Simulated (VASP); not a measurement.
ZrHg3:

```
Zr Hg
1.0
     0.00000    3.46500    3.46500
     3.46500    0.00000    3.46500
     3.46500    3.46500    0.00000
Zr Hg
1 3
Direct
  0.00000 0.00000 0.00000
  0.50000 0.50000 0.50000
  0.25000 0.25000 0.25000
  0.75000 0.75000 0.75000
```

| Property | Result |
| --- | --- |
| Program | VASP 6.6.1 |
| Task | relaxation of cell and atoms |
| Functional | LDA |
| Potentials or basis | VASP PAW LDA potentials, release 64 (Zr_sv, Hg) |
| Cutoff | 500 eV |
| k mesh | 7 × 7 × 7 |
| Occupations | methfessel-paxton, width 0.0188 eV |
| Spin | no spin polarisation |

At the start: pressure -2.7 GPa; volume 20.80 Å³/atom.

Task: Where does the relaxation end?

Result: Over 3 steps the energy falls by 4.6 meV/atom and the volume is 20.27 Å³/atom (-2.5 %); space group Fm-3m (No. 225, to 0.1 Å) before and after.

The path:
```tsv
step	energy change (eV)	largest force (eV/Å)	pressure (GPa)	volume (Å³)
1	0.0000	0.0000	-2.72	83.20
2	0.0008	0.0000	3.10	79.02
3	-0.0185	0.0000	-0.02	81.09
```

Final structure:
```
Zr Hg
1.0
     0.00000    3.43539    3.43539
     3.43539    0.00000    3.43539
     3.43539    3.43539    0.00000
Zr Hg
1 3
Direct
  0.00000 0.00000 0.00000
  0.50000 0.50000 0.50000
  0.25000 0.25000 0.25000
  0.75000 0.75000 0.75000
```

The LDA cell relaxation behind this (4 atoms in its input) needed 2.5 min of wall time on one MPI rank of Intel Xeon 8259CL. Launch command: `mpirun -np 1 vasp_std > vasp.out`. The host was shared with other jobs.
